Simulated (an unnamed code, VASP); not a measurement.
## InP3: VASP beside the unnamed code

```
In P
1.0
    -1.82619    1.82619    5.62638
     1.82619   -1.82619    5.62638
     1.82619    1.82619   -5.62638
In P
1 3
Direct
  0.00000 0.00000 0.00000
  0.50000 0.50000 0.00000
  0.25000 0.75000 0.50000
  0.75000 0.25000 0.50000
```

Alike in both runs: functional PBE; k mesh 6 × 6 × 6; occupations gaussian, width 0.1 eV; no spin polarisation.

The unnamed code relaxed the structure, and its values are those at the end. VASP's run is a single point on that final structure, the one shown.

|  | VASP | unnamed code |
| --- | --- | --- |
| version | VASP 6.6.1 | unnamed code |
| potentials or method | VASP PAW PBE potentials, release 64 (In_d, P), cutoff 520 eV | scalar-relativistic, plane waves, PAW |
| valence electrons in the cell | 28 | 28 |

|  | VASP | unnamed code | unnamed code less VASP |
| --- | --- | --- | --- |
| gap on the k mesh at the Fermi level (eV) | none | none | - |
| pressure (GPa) | 0.2 | 0.2 | +0.04 |

A gap of «none» marks a metal or a gap that the smearing closes.

The k mesh is coarse, so the values compare programs but aren't converged.

Cost of the runs:

|  | VASP | unnamed code |
| --- | --- | --- |
| wall time | not given | 23 s |
| run on | 1 core | 1 thread |
| processor | AMD EPYC 7R13 (Zen 3) | Intel Xeon 6975P-C (Granite Rapids) |
| launch command | `mpirun -np 1 vasp_std > vasp.out` | `dft run input.yaml --threads 1 --pin off --max-ram 2560MiB --backend cpu --events-out ev --progress --plain --runs-dir out` |

Each run was timed once on a host shared with other jobs, which can slow it. The unnamed code's time covers its whole relaxation, of 14 steps. The unnamed code was a development build. These times show the scale of the cost.
